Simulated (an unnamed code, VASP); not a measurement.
# Two plane-wave programs on Al4Ni3Pd

```
Al Ni Pd
1.0
    -2.94429    2.94094    2.95408
     2.94405   -2.94112    2.95369
     2.94466    2.94141   -2.95397
Al Ni Pd
4 3 1
Cartesian
  4.4163 1.4708 1.4765
  -1.4719 4.4117 1.4771
  1.4725 1.4706 1.4769
  -1.4725 1.4703 4.4312
  0.0000 2.9405 2.9538
  -0.0002 0.0005 2.9538
  0.0004 2.9411 0.0002
  0.0002 0.0000 0.0001
```

Change from the starting cell: cell x1, atoms moved at random (sigma 0.1 Å) and cell strained at random (1.5 %), then relaxed without symmetry.

Alike in both runs: functional PBE; k mesh 6 × 6 × 6; occupations gaussian, width 0.2 eV; no spin polarisation.

The unnamed code relaxed the structure, and its values are those at the end. VASP's run is a single point on that final structure, the one shown.

|  | VASP | unnamed code |
| --- | --- | --- |
| version | VASP 6.6.1 | unnamed code |
| potentials or method | VASP PAW PBE potentials, release 64 (Al, Ni, Pd) | scalar-relativistic, plane waves, PAW |
| plane-wave cutoff (eV) | 520 | 420 |
| valence electrons in the cell | 52 | 84 |

```tsv
	VASP	unnamed code	unnamed code less VASP
gap on the k mesh at the Fermi level (eV)	none	none	-
pressure (GPa)	0.0	0.0	-0.03
```

A gap of «none» marks a metal or a gap that the smearing closes. With one functional, cell and mesh, what is left measures potentials, basis and numerics. VASP's potentials hold 52 valence electrons a cell and the unnamed code's 84, so a difference there can come from the potentials and not from the codes.

Cost of the runs:

|  | unnamed code | VASP |
| --- | --- | --- |
| wall time | 95 s | not given |
| run on | 4 threads | 1 core |
| processor | Arm Neoverse V1 | Intel Xeon Platinum 8259CL (Skylake/Cascade Lake) |
| launch command | `dft run input.yaml --threads 4 --pin off --max-ram 8192MiB --backend cpu --events-out ev --progress --plain --runs-dir out` | `mpirun -np 1 vasp_std > vasp.out` |

Each time is that of a single run on a host shared with other jobs, which can slow it. The unnamed code's time covers its whole relaxation, of 5 steps. The unnamed code was a development build.
